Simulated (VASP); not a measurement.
# Si12N16O (a cell with a defect) (O interstitial hop between voids) in VASP: a series of runs

Si12N16O (a cell with a defect) (O interstitial hop between voids) is run at these levels: PBE; tasks: single point.

Program: VASP 6.6.1. These are calculated values, not measurements. Logs are shortened: lines on timing, memory, paths and dates and some standing lists are left out, and cuts for length are marked.

### Step 1. The cell of the first run

The cell holds a defect, 29 atoms: a = 7.663 Å, b = 7.663 Å, c = 5.852 Å, α = 90.00°, β = 90.00°, γ = 120.00°.

### Step 2. Single point, PBE

INCAR

```
  PREC = Accurate
  ENCUT = 520
  EDIFF = 1E-6
  ISMEAR = -1
  SIGMA = 0.01
  LREAL = F
  LASPH = T
  NELM = 120
  ALGO = Normal
  ISIF = 2
  LWAVE = F
  LCHARG = F
  GGA = PE
  NBANDS = 87
  NELECT = 136.0
  GGA_COMPAT = F
```

KPOINTS

```
Automatic mesh
0
Gamma
  1 1 1
```

POSCAR

```
Si12N16O
1.0
    7.6633883300      0.0000000000      0.0000000000
   -3.8316941700      6.6366889800      0.0000000000
    0.0000000000      0.0000000000      5.8522780000
Si N O
12 16 1
Direct
    0.2347812453      0.8195249192      0.3861113570
    0.3609930923      0.1938245116      0.1072676315
    0.8096191319      0.5859423293      0.1222161695
    0.1666875934      0.3968557225      0.3715108886
    0.5947842286      0.7736607841      0.3753290599
    0.7538412445      0.1736052425      0.1227434855
    0.2071819519      0.8480316039      0.9013408112
    0.3982974511      0.2316121796      0.6163945048
    0.8194563645      0.5931168406      0.6232593530
    0.1774379964      0.4198274182      0.8705032468
    0.5796262307      0.7678107284      0.8744208665
    0.7692706310      0.1765883566      0.6242329910
    0.3310273683      0.6546955889      0.3923058679
    0.6469266164      0.3273468150      0.1234772169
    0.9635181817      0.6711331529      0.3707173514
    0.3652396648      0.9596857739      0.1537632013
    0.6620007805      0.7047731202      0.1246490683
    0.3058856232      0.2749447813      0.3649686498
    0.0262611581      0.3353074111      0.1199426958
    0.7160676974      0.0369637632      0.3771691980
    0.3217816585      0.6788419668      0.8740023970
    0.6605284692      0.3304436906      0.6107505488
    0.9504818010      0.6445433880      0.8748741943
    0.2856930694      0.9668388890      0.6302880690
    0.6748441939      0.7129353228      0.6247035770
    0.3636547469      0.3478068668      0.8562730615
    0.0294917521      0.3318035555      0.6240347776
    0.7003605042      0.0351816999      0.8704036274
    0.1245831629      0.0129700217     -0.0037665675
```

Potentials or basis: VASP PAW PBE potentials, release 64 (Si, N, O).

Launch:

```bash
$ cat potpaw_PBE.64/Si/POTCAR potpaw_PBE.64/N/POTCAR potpaw_PBE.64/O/POTCAR > POTCAR
$ mpirun -np 1 vasp_gam > vasp.out
```

OUTCAR:

```text
PREC = Accurate
   ENCUT = 520
   EDIFF = 1E-6
   ISMEAR = -1
   LREAL = F
   LASPH = T
   NELM = 120
   ISIF = 2
   GGA = PE
   NELECT = 136.0

 ion  position               nearest neighbor table
   1  0.235  0.820  0.386-  16 1.71  24 1.74  13 1.75  15 1.81   7 2.86   5 2.95   2 3.01   4 3.01
                             7 3.04   8 3.07   9 3.09
   2  0.361  0.194  0.107-  18 1.76  29 1.76  16 1.83  26 1.88  14 1.90   7 2.60   8 2.89   8 2.99
                             1 3.01  10 3.06   4 3.06   6 3.09
   3  0.810  0.586  0.122-  23 1.73  14 1.74  17 1.77  15 1.78   9 2.92   9 2.93   6 2.97   7 2.98
                             5 3.06  11 3.10
   4  0.167  0.397  0.372-  18 1.73  27 1.74  13 1.74  19 1.74  10 2.92  10 2.94   8 3.01   1 3.01
                            12 3.03   2 3.06   5 3.10   6 3.11
   5  0.595  0.774  0.375-  17 1.72  25 1.73  20 1.75  13 1.76  11 2.92  11 2.93   1 2.95  12 3.05
                             6 3.05   3 3.06   9 3.06   4 3.10
   6  0.754  0.174  0.123-  14 1.74  28 1.74  20 1.76  19 1.82  12 2.92  12 2.94   3 2.97   5 3.05
                            11 3.07   2 3.09   4 3.11
   7  0.207  0.848  0.901-  29 1.76  24 1.78  23 1.80  16 1.83  21 1.90   2 2.60   1 2.86   3 2.98
                             1 3.04   8 3.04   9 3.08
   8  0.398  0.232  0.616-  18 1.74  26 1.75  22 1.76  24 1.77   2 2.89   2 2.99   4 3.01   9 3.03
                             7 3.04   1 3.07  12 3.08  10 3.10
   9  0.819  0.593  0.623-  23 1.71  25 1.76  22 1.76  15 1.76   3 2.92   3 2.93  12 3.02   8 3.03
                             5 3.06   7 3.08   1 3.09  11 3.13
  10  0.177  0.420  0.871-  21 1.72  27 1.75  26 1.77  19 1.77  11 2.90   4 2.92   4 2.94   2 3.06
                            12 3.08   8 3.10
  11  0.580  0.768  0.874-  21 1.74  17 1.76  25 1.78  28 1.78  10 2.90   5 2.92   5 2.93   6 3.07
                            12 3.08   3 3.10   9 3.13
  12  0.769  0.177  0.624-  28 1.72  20 1.72  27 1.74  22 1.75   6 2.92   6 2.94   9 3.02   4 3.03
                             5 3.05   8 3.08  10 3.08  11 3.08
  13  0.331  0.655  0.392-   4 1.74   1 1.75   5 1.76
  14  0.647  0.327  0.123-   3 1.74   6 1.74   2 1.90
  15  0.964  0.671  0.371-   9 1.76   3 1.78   1 1.81
  16  0.365  0.960  0.154-   1 1.71   7 1.83   2 1.83
  17  0.662  0.705  0.125-   5 1.72  11 1.76   3 1.77
  18  0.306  0.275  0.365-   4 1.73   8 1.74   2 1.76
[... 8 lines left out ...]
  27  0.029  0.332  0.624-   4 1.74  12 1.74  10 1.75
  28  0.700  0.035  0.870-  12 1.72   6 1.74  11 1.78
  29  0.125  0.013  0.996-   7 1.76   2 1.76

  LATTYP: Found a hexagonal cell.
 ALAT       =     7.6633883300
 C/A-ratio  =     0.7636671597

  Lattice vectors:

 A1 = (   7.6633883300,   0.0000000000,   0.0000000000)
 A2 = (  -3.8316941700,   6.6366889800,   0.0000000000)
 A3 = (   0.0000000000,   0.0000000000,   5.8522780000)

Analysis of symmetry for initial positions (statically):
=====================================================================
 Subroutine PRICEL returns:
 Original cell was already a primitive cell.

 Routine SETGRP: Setting up the symmetry group for a
 hexagonal supercell.

 Subroutine GETGRP returns: Found  1 space group operations
 (whereof  1 operations were pure point group operations)
 out of a pool of 24 trial point group operations.

The static configuration has the point symmetry C_1 .

Analysis of symmetry for dynamics (positions and initial velocities):
=====================================================================
 Subroutine PRICEL returns:
 Original cell was already a primitive cell.

 Routine SETGRP: Setting up the symmetry group for a
 hexagonal supercell.

 Subroutine GETGRP returns: Found  1 space group operations
 (whereof  1 operations were pure point group operations)
 out of a pool of 24 trial point group operations.

The dynamic configuration has the point symmetry C_1 .

 Subroutine INISYM returns: Found  1 space group operations
 (whereof  1 operations are pure point group operations),
 and found     1 'primitive' translations

----------------------------------------------------------------------------------------

                                     Primitive cell

  volume of cell :     297.6441

  direct lattice vectors                    reciprocal lattice vectors
     7.663388330  0.000000000  0.000000000     0.130490582  0.075338772  0.000000000
    -3.831694170  6.636688980  0.000000000     0.000000000  0.150677545  0.000000000
     0.000000000  0.000000000  5.852278000     0.000000000  0.000000000  0.170873632

  length of vectors
     7.663388330  7.663388339  5.852278000     0.150677545  0.150677545  0.170873632

  position of ions in fractional coordinates (direct lattice)
     0.234781245  0.819524919  0.386111357
     0.360993092  0.193824512  0.107267632
     0.809619132  0.585942329  0.122216169
     0.166687593  0.396855722  0.371510889
     0.594784229  0.773660784  0.375329060
     0.753841245  0.173605243  0.122743486
[... 21 lines left out ...]
     0.700360504  0.035181700  0.870403627
     0.124583163  0.012970022  0.996233432

  ion indices of the primitive-cell ions
   primitive index   ion index
                 1           1
                 2           2
                 3           3
                 4           4
                 5           5
                 6           6
[... 21 lines left out ...]
                28          28
                29          29

----------------------------------------------------------------------------------------

 KPOINTS: Automatic mesh

Automatic generation of k-mesh.
 Grid dimensions read from file:
 generate k-points for:    1    1    1

 Generating k-lattice:

  Cartesian coordinates                     Fractional coordinates (reciprocal lattice)
     0.130490582  0.075338772  0.000000000     1.000000000  0.000000000  0.000000000
     0.000000000  0.150677545  0.000000000     0.000000000  1.000000000  0.000000000
     0.000000000  0.000000000  0.170873632     0.000000000  0.000000000  1.000000000

  Length of vectors
     0.150677545  0.150677545  0.170873632

  Shift w.r.t. Gamma in fractional coordinates (k-lattice)
     0.000000000  0.000000000  0.000000000

 Subroutine IBZKPT returns following result:
 ===========================================

 Found      1 irreducible k-points:

 Following reciprocal coordinates:
            Coordinates               Weight
  0.000000  0.000000  0.000000      1.000000
   k-points           NKPTS =      1   k-points in BZ     NKDIM =      1   number of bands    NBANDS=     87
   number of dos      NEDOS =    301   number of ions     NIONS =     29
   total plane-waves  NPLWV = 172800
   dimension x,y,z NGX =    60 NGY =   60 NGZ =   48
   dimension x,y,z NGXF=   120 NGYF=  120 NGZF=   96
   ions per type =              12  16   1
   NGX,Y,Z   is equivalent  to a cutoff of  13.02, 13.02, 13.64 a.u.
   NGXF,Y,Z  is equivalent  to a cutoff of  26.03, 26.03, 27.27 a.u.
 SYSTEM =  unknown system
   PREC   = accura    normal or accurate (medium, high low for compatibility)
   ISTART =      0    job   : 0-new  1-cont  2-samecut
   ICHARG =      2    charge: 1-file 2-atom 10-const
   ISPIN  =      1    spin polarized calculation?
   LNONCOLLINEAR =      F non collinear calculations
   LSORBIT =      F    spin-orbit coupling
   LASPH  =      T    aspherical Exc in radial PAW
   ENCUT  =  520.0 eV  38.22 Ry    6.18 a.u.  14.25 14.25 10.88*2*pi/ulx,y,z
   NELM   =    120;   NELMIN=  2; NELMDL= -5     # of ELM steps
   EDIFF  = 0.1E-05   stopping-criterion for ELM
   LREAL  =      F    real-space projection
   EDIFFG = 0.1E-04   stopping-criterion for IOM
   NSW    =      0    number of steps for IOM
   IBRION =     -1    ionic relax: 0-MD 1-quasi-New 2-CG
   NFREE  =      0    steps in history (QN), initial steepest desc. (CG)
   ISIF   =      2    stress and relaxation
   ISYM   =      2    0-nonsym 1-usesym 2-fastsym
   POTIM  = 0.5000    time-step for ionic-motion
   TEBEG  =    0.0;   TEEND  =   0.0 temperature during run
   PSTRESS=    0.0 pullay stress
   NELECT =     136.0000    total number of electrons
   NUPDOWN=      -1.0000    fix difference up-down
   EMIN   =  10.00;   EMAX   =-10.00  energy-range for DOS
   EFERMI =   0.00;   METHOD = LEGACY
   ISMEAR =    -1;   SIGMA  =   0.01  broadening in eV -4-tet -1-fermi 0-gaus
   EFERMI_NEDOS =   21; number of points for ismear=-14 and -15
   IALGO  =     38    algorithm
   IMIX   =      4    mixing-type and parameters
     AMIX     =   0.40;   BMIX     =  1.00
     AMIX_MAG =   1.60;   BMIX_MAG =  1.00
  volume/ion in A,a.u.               =      10.26        69.26
  Fermi-wavevector in a.u.,A,eV,Ry     =   1.260923  2.382800 21.632283  1.589928
  Thomas-Fermi vector in A             =   2.394409
   LORBIT       =      0    0 simple, 1 ext, 2 COOP (PROOUT), +10 PAW based schemes
   GGA     = PE    functional components
[... 5 lines left out ...]
 non-spin polarized calculation
  energy-cutoff  :      520.00
  volume of cell :      297.64
 maximum number of plane-waves:      3980
 NGX is ok and might be reduce to    60
   NGX = 29   NGY = 29   NGZ = 21

 number of electron     136.0000000 magnetization

 Free energy of the ion-electron system (eV)
  ---------------------------------------------------
  ext. energy  EPLUGINS =         0.00000000
  ---------------------------------------------------
  free energy    TOTEN  =      -213.11414892 eV

  energy without entropy =     -213.11414892  energy(sigma->0) =     -213.11414892

 E-fermi :   7.4400     XC(G=0): -10.9996

 val. band max:        7.1141953135   @ k =   0.0000   0.0000   0.0000
 cond. band min:      10.8393178307   @ k =   0.0000   0.0000   0.0000
 fundamental gap:      3.7251225172
 Fermi energy:         7.4400000355

 k-point     1 :       0.0000    0.0000    0.0000
  band No.  band energies     occupation
      1     -11.8822      2.00000
      2     -10.9223      2.00000
      3      -9.9224      2.00000
      4      -9.5721      2.00000
      5      -9.2833      2.00000
      6      -9.0658      2.00000
[... 72 lines left out ...]
     79      12.8861      0.00000
     80      13.3084      0.00000
 [bands above 80 left out]

------------------------ aborting loop because EDIFF is reached ----------------------------------------

  FORCE on cell =-STRESS in cart. coord.  units (eV):
  Direction    XX          YY          ZZ          XY          YZ          ZX
  --------------------------------------------------------------------------------------
  -------------------------------------------------------------------------------------
  Total        6.9077367     15.7936497     43.2923578     -2.1262419     -3.7199668      1.7823105
  in kB       37.1834013     85.0150544    233.0368359    -11.4452689    -20.0240719      9.5939334
  external PRESSURE =     118.4117639 kB  Pullay stress =       0.0000000 kB

 VOLUME and BASIS-vectors are now :
 -----------------------------------------------------------------------------
  energy-cutoff  :      520.00
  volume of cell :      297.64
      direct lattice vectors                 reciprocal lattice vectors
     7.663388330  0.000000000  0.000000000     0.130490582  0.075338772  0.000000000
    -3.831694170  6.636688980  0.000000000     0.000000000  0.150677545  0.000000000
     0.000000000  0.000000000  5.852278000     0.000000000  0.000000000  0.170873632

 POSITION                                       TOTAL-FORCE (eV/Angst)
 -----------------------------------------------------------------------------------
     -1.34095      5.43893      2.25963        -0.000033     -0.002379      0.017673
      2.02375      1.28635      0.62776         0.023342      0.074402      0.033406
      3.95927      3.88872      0.71524        -0.004039      0.019851      0.000133
     -0.24324      2.63381      2.17419        -0.001046     -0.004101      0.007693
      1.59363      5.13455      2.19653         0.005915      0.006235     -0.001367
      5.11178      1.15216      0.71833         0.018170     -0.014814     -0.000061
[... 21 lines left out ...]
      5.23233      0.23349      5.09384        -0.002945      0.003600      0.000027
      0.90503      0.08608      5.83023        -0.071203     -0.007042      0.000148
 -----------------------------------------------------------------------------------
    total drift:                               -0.000430      0.000283     -0.000610

  FREE ENERGIE OF THE ION-ELECTRON SYSTEM (eV)
  ---------------------------------------------------
  free  energy   TOTEN  =      -213.1141489225 eV

  energy  without entropy=     -213.1141489225  energy(sigma->0) =     -213.11414892
```

Run time: 58 s. Hardware: 1 thread of Intel Xeon 6975P-C, shared host; peak memory 0.4 GiB.

Results:

| Item | Value |
| --- | --- |
| Free energy | -213.1141 eV |
| Largest force | 0.085 eV/Å |

Forces in eV/Å, atoms in the order of the input:
```
Si   0.000 -0.002  0.018
Si   0.023  0.074  0.033
Si  -0.004  0.020  0.000
Si  -0.001 -0.004  0.008
Si   0.006  0.006 -0.001
Si   0.018 -0.015  0.000
Si   0.029 -0.051 -0.053
Si   0.000 -0.005  0.002
Si  -0.001  0.009  0.004
Si  -0.006 -0.013 -0.003
Si   0.016  0.010  0.005
Si   0.007 -0.004 -0.004
N   -0.001 -0.006  0.000
N   -0.006 -0.006  0.002
N    0.000 -0.004 -0.004
N    0.006 -0.001  0.009
N    0.005 -0.006  0.003
N   -0.001  0.008 -0.006
N   -0.001  0.005  0.002
N   -0.009  0.000  0.002
N   -0.005  0.001  0.001
N    0.006 -0.005 -0.001
N    0.000  0.004 -0.002
N    0.005 -0.002 -0.004
N   -0.003 -0.006 -0.005
N   -0.005 -0.006 -0.001
N   -0.002  0.003 -0.005
N   -0.003  0.004  0.000
O   -0.071 -0.007  0.000
```

Caveat: the k points lie up to 1.07 Å⁻¹ apart; the cell carries a net charge on a neutralising background, which shifts energy and pressure; the cell is charged against a uniform background, so pressure and absolute levels hang on convention.

### Step 3. Single point, PBE

INCAR

```
ALGO = Normal
EDIFF = 1E-6
ENCUT = 520
GGA = PE
GGA_COMPAT = F
ISIF = 2
ISMEAR = -1
LASPH = T
LCHARG = F
LREAL = F
LWAVE = F
NBANDS = 87
NELECT = 136.0
NELM = 120
PREC = Accurate
SIGMA = 0.01
```

KPOINTS

```
k-points
0
Gamma
  1 1 1
```

POSCAR

```
Si12N16O
1.0
    7.6633883300      0.0000000000      0.0000000000
   -3.8316941700      6.6366889800      0.0000000000
    0.0000000000      0.0000000000      5.8522780000
Si N O
12 16 1
Direct
    0.2327615663      0.8124545261      0.3582025666
    0.3657005980      0.2115491632      0.1269192954
    0.8199722765      0.5877786366      0.1219870280
    0.1531920609      0.3495624109      0.3433531353
    0.5884938726      0.7663832094      0.3683256332
    0.7613612770      0.1814077778      0.1212032306
    0.2248803932      0.8204753931      0.8619816078
    0.4078514608      0.2290517161      0.6332139382
    0.8195669074      0.5910882688      0.6198215464
    0.1749221065      0.4067461965      0.8648136674
    0.5920185528      0.7700980135      0.8720354706
    0.7688856018      0.1730973085      0.6245520121
    0.3271486699      0.6485059060      0.3581079026
    0.6492778036      0.3288059764      0.1339396385
    0.9638116239      0.6754309285      0.3729091475
    0.3105548202      0.9554640905      0.1097620448
    0.6756223043      0.7098155442      0.1191513800
    0.3530945966      0.3079791755      0.3919943653
    0.0172975998      0.3665916856      0.1072078257
    0.7006867963      0.0323882889      0.3715963254
    0.3312198964      0.6660619495      0.8619776778
    0.6681113343      0.3297169728      0.6315169922
    0.9619057504      0.6528752535      0.8653606339
    0.3104624131      0.9622613052      0.6118299575
    0.6674363435      0.7037364587      0.6215179798
    0.3567498135      0.3277042222      0.8683955205
    0.0315525557      0.3139127065      0.6132396650
    0.6979999566      0.0323516743      0.8733177064
    0.1002044003      0.1023965417      0.1126492966
```

Potentials or basis: VASP PAW PBE potentials, release 64 (Si, N, O).

Launch:

```bash
$ cat potpaw_PBE.64/Si/POTCAR potpaw_PBE.64/N/POTCAR potpaw_PBE.64/O/POTCAR > POTCAR
$ mpirun -np 1 vasp_gam > vasp.out
```

Wall time 50 s (1 thread of Intel Xeon 6975P-C, shared host); peak memory 0.4 GiB.

It converged, with:

- Free energy: -211.2075 eV
- Largest force: 2.393 eV/Å

Forces on the atoms (eV/Å):
```
Si  -0.184 -0.036  0.039
Si  -0.854 -1.129 -0.293
Si  -0.014 -0.258 -0.064
Si  -0.031  0.723  0.332
Si   0.093 -0.353 -0.040
Si  -0.252 -0.297 -0.202
Si   0.665 -0.284  0.362
Si   0.671  0.279 -0.200
Si  -0.150  0.267 -0.131
Si   0.116 -0.886 -0.025
Si   0.128 -0.229 -0.099
Si   0.196 -0.349 -0.228
N   -0.013 -0.223  0.280
N   -0.136 -0.065 -0.401
N    0.097 -0.158 -0.062
N    1.146 -0.644  0.443
N   -0.235 -0.188  0.000
N   -0.093  0.365 -0.342
N   -0.566  0.685  0.055
N   -0.030  0.209 -0.085
N    0.107 -0.105 -0.220
N    0.425  0.093 -0.186
N   -0.400  0.993  0.096
N   -1.037  0.022  0.477
N    0.241  0.366 -0.133
N    0.307  0.341 -0.994
N    0.254 -0.444 -0.360
N    0.021  0.104 -0.033
O   -0.472  1.203  2.014
```

Levels at points of the mesh, in eV from the Fermi level:
```tsv
k point	band 65	band 66	band 67	band 68	band 69	band 70	band 71	band 72
(0.00, 0.00, 0.00)	-1.52	-1.25	-0.82	-0.30	2.63	2.72	2.96	3.15
```

Caveat: the k points lie up to 1.07 Å⁻¹ apart; the cell carries a net charge on a neutralising background, which shifts energy and pressure; the cell is charged against a uniform background, so pressure and absolute levels hang on convention.
